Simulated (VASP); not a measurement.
Input of a VASP 6.6.1 run:

File INCAR:

```
  PREC = Accurate
  ENCUT = 1000
  EDIFF = 1E-6
  ISMEAR = 0
  SIGMA = 0.05
  LREAL = F
  LASPH = T
  NELM = 120
  ALGO = Normal
  ISIF = 2
  LWAVE = F
  LCHARG = F
  LDIPOL = T
  IDIPOL = 3
  DIPOL = 0.5 0.5 0.399
  GGA = PE
  IVDW = 12
  NBANDS = 50
  GGA_COMPAT = F
  NELMDL = -8
```

KPOINTS

```
regular mesh
0
Gamma
  7 7 1
```

The input POSCAR:

```
SnO
1.0
    3.8201630918      0.0000000000      0.0000000000
    0.0000000000      3.8201630918      0.0000000000
    0.0000000000      0.0000000000     22.2260821141
Sn O
4 4
Direct
    0.7500000000      0.2500000000      0.2024648328
    0.2500000000      0.7500000000      0.3087832134
    0.5000000000      1.2500000000      0.4887519537
    0.0000000000      1.7500000000      0.5950703343
    0.2500000000      0.2500000000      0.2556240231
    0.7500000000      0.7500000000      0.2556240231
    0.0000000000      1.2500000000      0.5419111440
    0.5000000000      1.7500000000      0.5419111440
```

Potentials or basis: VASP PAW PBE potentials, release 64 (Sn_d, O_h).

The run is started by

```bash
$ cat potpaw_PBE.64/Sn_d/POTCAR potpaw_PBE.64/O_h/POTCAR > POTCAR
$ mpirun -np 1 vasp_std > vasp.out
```

(1) Estimate the band gap on the k mesh.

(2) What does it give for the largest force?

(3) What does it give for the dispersion energy per atom?

Answers

(1) 2.52 eV (least direct gap 2.54 eV).

(2) 0.155 eV/Å.

(3) -0.157 eV.

Caveat: the cell differs from its parent crystal (layers slid over each other); spin-orbit coupling is left out, which moves the levels of the heavy elements.

The PBE+D3(BJ) single point behind this (8 atoms in its input) needed 16 min of wall time on one MPI rank of Intel Xeon Platinum 8488C (Sapphire Rapids). The host was shared with other jobs, which can slow a run.
